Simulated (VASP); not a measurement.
# Ga2SnO2 (P-3m1) in VASP: a series of runs

Ga2SnO2 is run at these levels: PBE; tasks: relaxation of cell and atoms, single point.

All numbers are computed with VASP 6.6.1; they aren't measurements. Logs are shortened: lines on timing, memory, paths and dates and some standing lists are left out, and cuts for length are marked.

### 1 The cell of the first run

The structure is trigonal, space group P-3m1 (No. 164). Conventional cell: a = 3.400 Å, b = 3.400 Å, c = 8.000 Å, α = 90.00°, β = 90.00°, γ = 120.00°. Within 3.5 Å of Ga (site symmetry 3m) lie 3 O at 2.48 Å and 3 Sn at 3.29 Å and 9 Ga at 3.35 to 3.40 Å. Sn (site symmetry -3m) has 6 O at 2.26 Å within 3.0 Å. O (site symmetry 3m) has 3 Sn at 2.26 Å and 3 Ga at 2.48 Å and 3 O at 2.98 Å within 3.0 Å.

### 2 Relaxation of cell and atoms, PBE

INCAR reads:

```
ALGO = Normal
EDIFF = 1E-7
EDIFFG = -0.08
ENCUT = 600
GGA = PE
IBRION = 2
ISIF = 3
ISMEAR = 0
LASPH = True
LCHARG = False
LREAL = False
LWAVE = False
NELM = 60
NSW = 36
PREC = Accurate
SIGMA = 0.15
```

KPOINTS reads:

```
k-points
0
Gamma
  4 4 2
```

POSCAR reads:

```
Ga2SnO2
1.0
    3.4000000000      0.0000000000      0.0000000000
   -1.7000000000      2.9444863700      0.0000000000
    0.0000000000      0.0000000000      8.0000000000
Ga Sn O
2 1 2
Direct
    0.6666666700      0.3333333300      0.3300000000
    0.3333333300      0.6666666700      0.6700000000
    0.0000000000      0.0000000000      0.0000000000
    0.3333333300      0.6666666700      0.1400000000
    0.6666666700      0.3333333300      0.8600000000
```

Potentials or basis: VASP PAW PBE potentials, release 64 (Ga_d, Sn_d, O).

Launch:

```console
$ cat potpaw_PBE.64/Ga_d/POTCAR potpaw_PBE.64/Sn_d/POTCAR potpaw_PBE.64/O/POTCAR > POTCAR
$ mpirun -np 1 vasp_std > vasp.out
```

OUTCAR:

```text
EDIFF = 1E-7
   EDIFFG = -0.08
   ENCUT = 600
   GGA = PE
   IBRION = 2
   ISIF = 3
   ISMEAR = 0
   LASPH = True
   LREAL = False
   NELM = 60
   NSW = 36
   PREC = Accurate

 ion  position               nearest neighbor table
   1  0.667  0.333  0.330-   3 3.29   3 3.29   3 3.29
   2  0.333  0.667  0.670-   3 3.29   3 3.29   3 3.29
   3  0.000  0.000  0.000-   4 2.26   5 2.26   4 2.26   5 2.26   5 2.26   4 2.26   1 3.29   2 3.29
                             2 3.29   1 3.29   2 3.29   1 3.29
   4  0.333  0.667  0.140-   3 2.26   3 2.26   3 2.26
   5  0.667  0.333  0.860-   3 2.26   3 2.26   3 2.26

  LATTYP: Found a hexagonal cell.
 ALAT       =     3.4000000000
 C/A-ratio  =     2.3529411765

  Lattice vectors:

 A1 = (   3.4000000000,   0.0000000000,   0.0000000000)
 A2 = (  -1.7000000000,   2.9444863700,   0.0000000000)
 A3 = (   0.0000000000,   0.0000000000,   8.0000000000)

Analysis of symmetry for initial positions (statically):
=====================================================================
 Subroutine PRICEL returns:
 Original cell was already a primitive cell.

 Routine SETGRP: Setting up the symmetry group for a
 hexagonal supercell.

 Subroutine GETGRP returns: Found 12 space group operations
 (whereof 12 operations were pure point group operations)
 out of a pool of 24 trial point group operations.

The static configuration has the point symmetry D_3d.

Analysis of symmetry for dynamics (positions and initial velocities):
=====================================================================
 Subroutine PRICEL returns:
 Original cell was already a primitive cell.

 Routine SETGRP: Setting up the symmetry group for a
 hexagonal supercell.

 Subroutine GETGRP returns: Found 12 space group operations
 (whereof 12 operations were pure point group operations)
 out of a pool of 24 trial point group operations.

The dynamic configuration has the point symmetry D_3d.

 Subroutine INISYM returns: Found 12 space group operations
 (whereof 12 operations are pure point group operations),
 and found     1 'primitive' translations

----------------------------------------------------------------------------------------

                                     Primitive cell

  volume of cell :      80.0900

  direct lattice vectors                    reciprocal lattice vectors
     3.400000000  0.000000000  0.000000000     0.294117647  0.169808903  0.000000000
    -1.700000000  2.944486370  0.000000000     0.000000000  0.339617806  0.000000000
     0.000000000  0.000000000  8.000000000     0.000000000  0.000000000  0.125000000

  length of vectors
     3.400000000  3.399999998  8.000000000     0.339617805  0.339617806  0.125000000

  position of ions in fractional coordinates (direct lattice)
     0.666666670  0.333333330  0.330000000
     0.333333330  0.666666670  0.670000000
     0.000000000  0.000000000  0.000000000
     0.333333330  0.666666670  0.140000000
     0.666666670  0.333333330  0.860000000

  ion indices of the primitive-cell ions
   primitive index   ion index
                 1           1
                 2           2
                 3           3
                 4           4
                 5           5

----------------------------------------------------------------------------------------

 KPOINTS: k-points

Automatic generation of k-mesh.
 Grid dimensions read from file:
 generate k-points for:    4    4    2

 Generating k-lattice:

  Cartesian coordinates                     Fractional coordinates (reciprocal lattice)
     0.073529412  0.042452226  0.000000000     0.250000000 -0.000000000  0.000000000
     0.000000000  0.084904451  0.000000000     0.000000000  0.250000000  0.000000000
     0.000000000  0.000000000  0.062500000     0.000000000  0.000000000  0.500000000

  Length of vectors
     0.084904451  0.084904451  0.062500000

  Shift w.r.t. Gamma in fractional coordinates (k-lattice)
     0.000000000  0.000000000  0.000000000

 Subroutine IBZKPT returns following result:
 ===========================================

 Found      8 irreducible k-points:

 Following reciprocal coordinates:
            Coordinates               Weight
  0.000000  0.000000  0.000000      1.000000
  0.250000  0.000000  0.000000      6.000000
  0.500000  0.000000  0.000000      3.000000
  0.250000  0.250000  0.000000      6.000000
  0.000000  0.000000  0.500000      1.000000
  0.250000  0.000000  0.500000      6.000000
  0.500000  0.000000  0.500000      3.000000
  0.250000  0.250000  0.500000      6.000000
   k-points           NKPTS =      8   k-points in BZ     NKDIM =      8   number of bands    NBANDS=     31
   number of dos      NEDOS =    301   number of ions     NIONS =      5
   total plane-waves  NPLWV =  50176
   dimension x,y,z NGX =    28 NGY =   28 NGZ =   64
   dimension x,y,z NGXF=    56 NGYF=   56 NGZF=  128
   ions per type =               2   1   2
   NGX,Y,Z   is equivalent  to a cutoff of  13.69, 13.69, 13.30 a.u.
   NGXF,Y,Z  is equivalent  to a cutoff of  27.38, 27.38, 26.60 a.u.
 SYSTEM =  unknown system
   PREC   = accura    normal or accurate (medium, high low for compatibility)
   ISTART =      0    job   : 0-new  1-cont  2-samecut
   ICHARG =      2    charge: 1-file 2-atom 10-const
   ISPIN  =      1    spin polarized calculation?
   LNONCOLLINEAR =      F non collinear calculations
   LSORBIT =      F    spin-orbit coupling
   LASPH  =      T    aspherical Exc in radial PAW
   ENCUT  =  600.0 eV  44.10 Ry    6.64 a.u.   6.79  6.79 15.98*2*pi/ulx,y,z
   NELM   =     60;   NELMIN=  2; NELMDL= -5     # of ELM steps
   EDIFF  = 0.1E-06   stopping-criterion for ELM
   LREAL  =      F    real-space projection
   EDIFFG = -.8E-01   stopping-criterion for IOM
   NSW    =     36    number of steps for IOM
   IBRION =      2    ionic relax: 0-MD 1-quasi-New 2-CG
   NFREE  =      1    steps in history (QN), initial steepest desc. (CG)
   ISIF   =      3    stress and relaxation
   ISYM   =      2    0-nonsym 1-usesym 2-fastsym
   POTIM  = 0.5000    time-step for ionic-motion
   TEBEG  =    0.0;   TEEND  =   0.0 temperature during run
   PSTRESS=    0.0 pullay stress
   NELECT =      52.0000    total number of electrons
   NUPDOWN=      -1.0000    fix difference up-down
   EMIN   =  10.00;   EMAX   =-10.00  energy-range for DOS
   EFERMI =   0.00;   METHOD = LEGACY
   ISMEAR =     0;   SIGMA  =   0.15  broadening in eV -4-tet -1-fermi 0-gaus
   EFERMI_NEDOS =   21; number of points for ismear=-14 and -15
   IALGO  =     38    algorithm
   IMIX   =      4    mixing-type and parameters
     AMIX     =   0.40;   BMIX     =  1.00
     AMIX_MAG =   1.60;   BMIX_MAG =  1.00
  volume/ion in A,a.u.               =      16.02       108.09
  Fermi-wavevector in a.u.,A,eV,Ry     =   1.417587  2.678851 27.341636  2.009554
  Thomas-Fermi vector in A             =   2.538802
   LORBIT       =      0    0 simple, 1 ext, 2 COOP (PROOUT), +10 PAW based schemes
   GGA     = PE    functional components
   LHFCALC =     F    Hartree Fock is set to
   AEXX    =    0.0000 exact exchange contribution
   IVDW    =     0    specifies the selected vdW correction
   LEPSILON=     F    determine dielectric tensor
   LRPA    =     F    only Hartree local field effects (RPA)
 conjugate gradient relaxation of ions
 non-spin polarized calculation
 Gauss-broadening in eV      SIGMA  =   0.15
  energy-cutoff  :      600.00
  volume of cell :       80.09
 maximum number of plane-waves:      2686
 NGX is ok and might be reduce to    28

--------------------------------------- Ionic step        1  -------------------------------------------

 number of electron      52.0000006 magnetization

 Free energy of the ion-electron system (eV)
  ---------------------------------------------------
  ext. energy  EPLUGINS =         0.00000000
  ---------------------------------------------------
  free energy    TOTEN  =       -21.96599441 eV

  energy without entropy =      -21.92630717  energy(sigma->0) =      -21.94615079

------------------------ aborting loop because EDIFF is reached ----------------------------------------

  FORCE on cell =-STRESS in cart. coord.  units (eV):
  Direction    XX          YY          ZZ          XY          YZ          ZX
  --------------------------------------------------------------------------------------
  -------------------------------------------------------------------------------------
  Total        4.2951002      4.2951002      6.2545826      0.0000000     -0.0000000      0.0000000
  in kB       85.9222089     85.9222088    125.1210736      0.0000000     -0.0000000      0.0000000
  external PRESSURE =      98.9884971 kB  Pullay stress =       0.0000000 kB
[... 98 lines left out ...]
  FREE ENERGIE OF THE ION-ELECTRON SYSTEM (eV)
  ---------------------------------------------------
  free  energy   TOTEN  =       -22.3098507861 eV

  energy  without entropy=      -22.2793188262  energy(sigma->0) =      -22.29458481

[... ionic steps 4 to 24 ...]

--------------------------------------- Ionic step       25  -------------------------------------------

 number of electron      52.0000002 magnetization

------------------------ aborting loop because EDIFF is reached ----------------------------------------

  FORCE on cell =-STRESS in cart. coord.  units (eV):
  Direction    XX          YY          ZZ          XY          YZ          ZX
  --------------------------------------------------------------------------------------
  -------------------------------------------------------------------------------------
  Total        0.6058964      0.6058964      0.3498258      0.0000000     -0.0000000     -0.0000000
  in kB       12.1426276     12.1426276      7.0107770      0.0000000     -0.0000000     -0.0000000
  external PRESSURE =      10.4320107 kB  Pullay stress =       0.0000000 kB
[... 63 lines left out ...]
  energy  without entropy=      -23.6687888267  energy(sigma->0) =      -23.67448833

--------------------------------------- Ionic step       27  -------------------------------------------

 number of electron      52.0000029 magnetization

 Free energy of the ion-electron system (eV)
  ---------------------------------------------------
  ext. energy  EPLUGINS =         0.00000000
  ---------------------------------------------------
  free energy    TOTEN  =       -23.68152451 eV

  energy without entropy =      -23.66983147  energy(sigma->0) =      -23.67567799

 E-fermi :   6.2957     XC(G=0): -10.7216

 val. band max:        6.1860878998   @ k =   0.2500   0.0000   0.0000
 cond. band min:       6.5522336405   @ k =   0.2500   0.2500   0.0000
 fundamental gap:      0.3661457407
 Fermi energy:         6.2956808055

 k-point     1 :       0.0000    0.0000    0.0000
  band No.  band energies     occupation
      1     -15.8489      2.00000
      2     -15.7583      2.00000
      3     -15.7583      2.00000
      4     -15.6131      2.00000
      5     -15.6131      2.00000
      6     -13.5770      2.00000
[... 293 lines left out ...]
  FREE ENERGIE OF THE ION-ELECTRON SYSTEM (eV)
  ---------------------------------------------------
  free  energy   TOTEN  =       -23.6815245075 eV

  energy  without entropy=      -23.6698314661  energy(sigma->0) =      -23.67567799

 reached required accuracy - stopping structural energy minimisation
```

Run time: 19 min. Hardware: 1 thread of Intel Xeon 8259CL, shared host; peak memory 0.24 GiB.

What came out:

- Free energy: -23.6815 eV
- Relaxed volume: 16.03 Å³/atom
- Relaxed cell: a = 3.105 Å, b = 3.105 Å, c = 9.600 Å, α = 90.00°, β = 90.00°, γ = 120.00°
- Space group after relaxing (to 0.1 Å): P-3m1 (No. 164)
- Energy gained by relaxing: 343.1 meV/atom
- Ionic steps: 27
- Pressure after relaxing: 0.0 GPa
- Largest force after relaxing: 0.025 eV/Å
- Band gap on the k mesh: zero (bands 26 and 27 overlap by 1.13 eV)

Forces in eV/Å, atoms in the order of the input:
```
Ga   0.000  0.000  0.025
Ga   0.000  0.000 -0.025
Sn   0.000  0.000  0.000
O    0.000  0.000  0.000
O    0.000  0.000  0.000
```

Step by step:
```tsv
step	energy change (eV)	largest force (eV/Å)	pressure (GPa)	volume (Å³)
1	0.0000	0.7963	9.90	80.09
2	-0.3357	0.7785	-2.08	92.11
3	-0.3439	0.7698	-0.83	90.28
4	-0.4202	0.8324	-0.83	90.27
5	-0.6247	0.7355	-1.43	90.13
6	-0.8205	0.3342	-4.38	89.47
7	-0.9977	0.8998	1.75	86.74
8	-0.8766	0.1739	-5.15	88.97
9	-0.9670	0.1658	-3.52	86.35
10	-1.0591	0.5623	1.63	81.13
11	-1.0595	0.5006	1.09	81.55
12	-1.0595	0.5218	1.28	81.40
13	-1.0788	0.5628	2.04	80.70
14	-1.0852	0.6288	2.99	80.00
15	-1.1175	0.5023	2.12	80.61
16	-1.1661	0.4091	0.14	82.21
17	-1.1709	0.4338	-0.52	82.83
18	-1.2254	0.4035	-1.22	83.34
19	-1.3695	0.3377	-3.22	84.88
20	-1.4965	0.1940	-6.14	87.94
21	-1.5543	0.2727	-5.36	86.81
22	-1.6043	0.3712	-3.27	84.55
23	-1.6465	0.3791	-2.34	83.41
24	-1.7019	0.4074	0.29	80.62
25	-1.7038	0.4111	1.04	79.95
26	-1.7142	0.1567	0.35	80.09
27	-1.7155	0.0245	-0.01	80.17
```

Final structure:
```
Ga Sn O
1.0
     3.10518    0.00000    0.00000
    -1.55259    2.68916    0.00000
     0.00000    0.00000    9.60025
Ga Sn O
2 1 2
Cartesian
  1.5526 0.8964 3.5596
  0.0000 1.7928 6.0407
  0.0000 0.0000 0.0000
  0.0000 1.7928 2.6514
  1.5526 0.8964 6.9489
```

Caveat: the k points lie up to 0.58 Å⁻¹ apart in the final cell, too coarse for converged energies and pressures of a metal; a cell axis changed by over 15 % at a fixed basis, so the end point is rough; spin-orbit coupling is left out, which moves the levels of the heavy elements.

### 3 Single point, PBE

This run uses another cell than the first one, of 15.43 Å³/atom.

INCAR reads:

```
  PREC = Accurate
  ENCUT = 520
  EDIFF = 1E-6
  ISMEAR = 0
  SIGMA = 0.1
  LREAL = False
  LASPH = True
  NELM = 60
  ALGO = Normal
  ISIF = 2
  LWAVE = False
  LCHARG = False
  GGA = PE
  NBANDS = 34
```

KPOINTS reads:

```
Automatic mesh
0
Gamma
  12 12 4
```

POSCAR reads:

```
Ga2SnO2
1.0
    3.0917745202      0.0000000000      0.0000000000
   -1.5458872601      2.6775552773      0.0000000000
    0.0000000000      0.0000000000      9.3184137032
Ga Sn O
2 1 2
Direct
    0.6666666667      0.3333333333      0.3721386199
    0.3333333333      0.6666666667      0.6278613801
    0.0000000000      0.0000000000      0.0000000000
    0.3333333333      0.6666666667      0.2689860111
    0.6666666667      0.3333333333      0.7310139889
```

Potentials or basis: VASP PAW PBE potentials, release 64 (Ga_d, Sn_d, O).

Launch:

```console
$ cat potpaw_PBE.64/Ga_d/POTCAR potpaw_PBE.64/Sn_d/POTCAR potpaw_PBE.64/O/POTCAR > POTCAR
$ mpirun -np 1 vasp_std > vasp.out
```

Run time: 4.6 min. Hardware: 1 thread of Intel Xeon 8259CL, shared host; peak memory 0.3 GiB.

Results (log left out):

```
Free energy            : -23.7679 eV
Pressure               : 0.3 GPa
Largest force          : 0.067 eV/Å
Band gap on the k mesh : zero (bands 26 and 27 overlap by 1.96 eV)
```

Forces on the atoms (eV/Å):
```
Ga   0.000  0.000  0.061
Ga   0.000  0.000 -0.061
Sn   0.000  0.000  0.000
O    0.000  0.000 -0.067
O    0.000  0.000  0.067
```

Stress tensor (GPa, compression positive):
```
0.38 0.00 0.00
0.00 0.38 0.00
0.00 0.00 0.12
```

Levels at points of the mesh, in eV from the Fermi level:
```
           k point  band 23  band 24  band 25  band 26  band 27  band 28  band 29  band 30
(0.00, 0.00, 0.00)    -3.43    -3.43    -2.49    -2.24     1.74     2.45     7.23     9.14
(0.50, 0.00, 0.00)    -4.28    -4.25    -3.58    -1.59    -0.93     2.42     2.77     4.08
(0.00, 0.00, 0.50)    -3.46    -3.43    -3.43    -0.21     0.05     3.48     6.47     8.85
(0.50, 0.00, 0.50)    -4.35    -4.26    -3.48    -1.31    -0.82     1.71     3.62     3.64
```

Caveat: spin-orbit coupling is left out, which moves the levels of the heavy elements.

### 4 Single point, PBE

This run uses another cell than the first one, of 16.47 Å³/atom.

INCAR reads:

```
PREC = Accurate ; ENCUT = 520
EDIFF = 1E-7 ; ISMEAR = 0
SIGMA = 0.1 ; LREAL = F
LASPH = T ; NELM = 100
ALGO = Normal ; ISIF = 2
LWAVE = F ; LCHARG = F
GGA = PE ; NBANDS = 34
```

KPOINTS reads:

```
regular mesh
0
Gamma
  12 12 4
```

POSCAR reads:

```
Ga2SnO2
1.0
    3.1804019488      0.0000000000      0.0000000000
   -1.5902009744      2.7543088819      0.0000000000
    0.0000000000      0.0000000000      9.4015657902
Ga Sn O
2 1 2
Direct
    0.3333333333      0.6666666667      0.2746265361
    0.6666666667      0.3333333333      0.7253734639
    0.0000000000      0.0000000000      0.0000000000
    0.6666666667      0.3333333333      0.3465287572
    0.3333333333      0.6666666667      0.6534712428
```

Launch:

```console
$ cat potpaw_PBE.64/Ga_d/POTCAR potpaw_PBE.64/Sn_d/POTCAR potpaw_PBE.64/O/POTCAR > POTCAR
$ mpirun -np 1 vasp_std > vasp.out
```

Run time: 5.3 min. Hardware: 1 thread of Intel Xeon 8259CL, shared host; peak memory 0.31 GiB.

Results (log left out):

```
Free energy            : -24.2801 eV
Pressure               : 0.3 GPa
Largest force          : 0.041 eV/Å
Band gap on the k mesh : zero (bands 26 and 27 overlap by 0.96 eV)
```

Forces on the atoms (eV/Å):
```
Ga   0.000  0.000 -0.039
Ga   0.000  0.000  0.039
Sn   0.000  0.000  0.000
O    0.000  0.000  0.041
O    0.000  0.000 -0.041
```

Stress tensor (GPa, compression positive):
```
 0.44  0.00  0.00
 0.00  0.44  0.00
 0.00  0.00 -0.01
```

Levels at points of the mesh, in eV from the Fermi level:
| k point | band 24 | band 25 | band 26 | band 27 | band 28 | band 29 |
| --- | --- | --- | --- | --- | --- | --- |
| (0.00, 0.00, 0.00) | -3.94 | -2.43 | -1.77 | 0.98 | 3.90 | 7.59 |
| (0.50, 0.00, 0.00) | -4.23 | -3.68 | -0.91 | -0.29 | 1.85 | 3.41 |
| (0.00, 0.00, 0.50) | -3.94 | -3.30 | -0.80 | 0.53 | 4.15 | 6.87 |
| (0.50, 0.00, 0.50) | -4.50 | -3.71 | -0.81 | -0.14 | 1.86 | 3.07 |

Caveat: spin-orbit coupling is left out, which moves the levels of the heavy elements.

### 5 The runs side by side

```tsv
task	cell	k mesh	cutoff (eV)	smearing	gap on the mesh (eV)	pressure (GPa)	largest force (eV/Å)
relaxation of cell and atoms	relaxed from a = 3.400, b = 3.400, c = 8.000 Å, angles 90.0, 90.0, 120.0°, 5 atoms, atomic positions A	4 × 4 × 2	600	gaussian 0.15 eV	none	0.0	0.02
single point	a = 3.092, b = 3.092, c = 9.318 Å, angles 90.0, 90.0, 120.0°, 5 atoms, atomic positions B	12 × 12 × 4	520	gaussian 0.1 eV	none	0.3	0.07
single point	a = 3.180, b = 3.180, c = 9.402 Å, angles 90.0, 90.0, 120.0°, 5 atoms, atomic positions C	12 × 12 × 4	520	gaussian 0.1 eV	none	0.3	0.04
```

Alike in all rows: level PBE; potentials or basis VASP PAW PBE potentials, release 64 (Ga_d, Sn_d, O); no spin polarisation.

Caveats: some runs use coarse meshes; spin-orbit coupling is left out, which moves the levels of the heavy elements; a cell axis changed by over 15 % at a fixed basis, so the end point is rough (at least some runs).

Total energies depend on the potentials used, so only differences within one code and one set of settings carry meaning.

The gap in the log of VASP goes by the Fermi energy; the results here count the filled bands.